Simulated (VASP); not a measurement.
The system is In2SbSe3.

```
In Sb Se
1.0
     4.06483    0.00000    0.00000
     0.00000    4.06483    0.00000
     0.00000    0.00000    9.51192
In Sb Se
2 1 3
Direct
  0.00000 0.50000 0.66931
  0.50000 0.00000 0.33069
  0.00000 0.00000 0.00000
  0.50000 0.50000 0.00000
  0.00000 0.50000 0.36728
  0.50000 0.00000 0.63272
```

The cell was generated, and may not be a known phase.

* Program: VASP 6.6.1
* Task: relaxation of cell and atoms
* Functional: PBE
* Potentials or basis: VASP PAW PBE potentials, release 64 (In_d, Sb, Se)
* Cutoff: 600 eV
* k mesh: 10 × 10 × 4
* Occupations: gaussian, width 0.1 eV
* Spin: no spin polarisation

At the start: pressure -0.2 GPa; volume 26.19 Å³/atom.

Question: Where does the relaxation end?

Answer: Over 12 steps the energy falls by 5.1 meV/atom and the volume is 26.57 Å³/atom (+1.4 %); space group P-4m2 (No. 115, to 0.1 Å) before and after.

The path:
| step | energy change (eV) | largest force (eV/Å) | pressure (GPa) | volume (Å³) |
| --- | --- | --- | --- | --- |
| 1 | 0.0000 | 0.0615 | -0.16 | 157.16 |
| 2 | -0.0169 | 0.0638 | 0.34 | 156.56 |
| 3 | -0.0201 | 0.0703 | 0.74 | 156.12 |
| 4 | -0.0284 | 0.0758 | 0.07 | 158.82 |
| 5 | -0.0287 | 0.0798 | -0.05 | 159.37 |
| 6 | -0.0294 | 0.0668 | -0.02 | 159.39 |
| 7 | -0.0304 | 0.0208 | 0.08 | 159.43 |
| 8 | -0.0305 | 0.0034 | -0.14 | 160.00 |
| 9 | -0.0306 | 0.0087 | -0.05 | 159.77 |
| 10 | -0.0307 | 0.0111 | -0.01 | 159.56 |
| 11 | -0.0308 | 0.0124 | 0.01 | 159.45 |
| 12 | -0.0308 | 0.0097 | -0.01 | 159.44 |

Final structure:
```
CELL_PARAMETERS angstrom
4.02406 0.00000 0.00000
0.00000 4.02406 0.00000
0.00000 0.00000 9.84614
ATOMIC_POSITIONS crystal
In 0.00000 0.50000 0.67131
In 0.50000 0.00000 0.32869
Sb 0.00000 0.00000 0.00000
Se 0.50000 0.50000 0.00000
Se 0.00000 0.50000 0.37044
Se 0.50000 0.00000 0.62956
```

Caveat: an odd number of electrons without spin polarisation forces a metal; a magnetic or distorted state may lie lower.

Cost: the PBE cell relaxation behind this (6 atoms in its input) took 78 min on one MPI rank of Intel Xeon 8259CL. Command: `mpirun -np 1 vasp_std > vasp.out`. The host was shared, so the time is rough.
